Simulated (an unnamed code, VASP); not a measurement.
# TiS2: VASP beside the unnamed code

```
Ti S
1.0
     3.41615    0.00000    0.00000
    -1.70808    2.95847    0.00000
     0.00000    0.00000    6.55922
Ti S
1 2
Direct
  0.00000 0.00000 0.00000
  0.33333 0.66667 0.21621
  0.66667 0.33333 0.78379
```

Alike in both runs: functional PBE; k mesh 18 × 18 × 8; occupations gaussian, width 0.1 eV; no spin polarisation.

The unnamed code relaxed the structure, and its values are those at the end. VASP's run is a single point on that final structure, the one shown.

|  | VASP | unnamed code |
| --- | --- | --- |
| version | VASP 6.6.1 | unnamed code |
| potentials or method | VASP PAW PBE potentials, release 64 (Ti_sv, S) | scalar-relativistic, plane waves, PAW |
| plane-wave cutoff (eV) | 500 | 420 |
| valence electrons in the cell | 24 | 24 |

The unnamed code gave:

```
gap on the k mesh at the Fermi level (eV) : none
pressure (GPa)                            : 0.0
rms of the force components (eV/Å)        : 0.001
```

Problem. What did VASP give for the same quantities?

Solution. gap on the k mesh at the Fermi level (eV): none; pressure (GPa): 0.0; rms of the force components (eV/Å): 0.004.

A gap of «none» marks a metal or a gap that the smearing closes. With one functional, cell and mesh, what is left measures potentials, basis and numerics. The unnamed code's warnings: structure snapped to symmetry.

How long it took:

- unnamed code: 6.1 min of wall time on 1 thread of an Intel Xeon at 2.5 GHz (Skylake/Cascade Lake), started by `dft run input.yaml --threads 1 --pin off --max-ram 2560MiB --backend cpu --events-out ev --progress --plain --runs-dir out`.

Each time is that of a single run on a shared host, so it is rough. The unnamed code's time covers its whole relaxation, of 11 steps. The unnamed code was a development build.
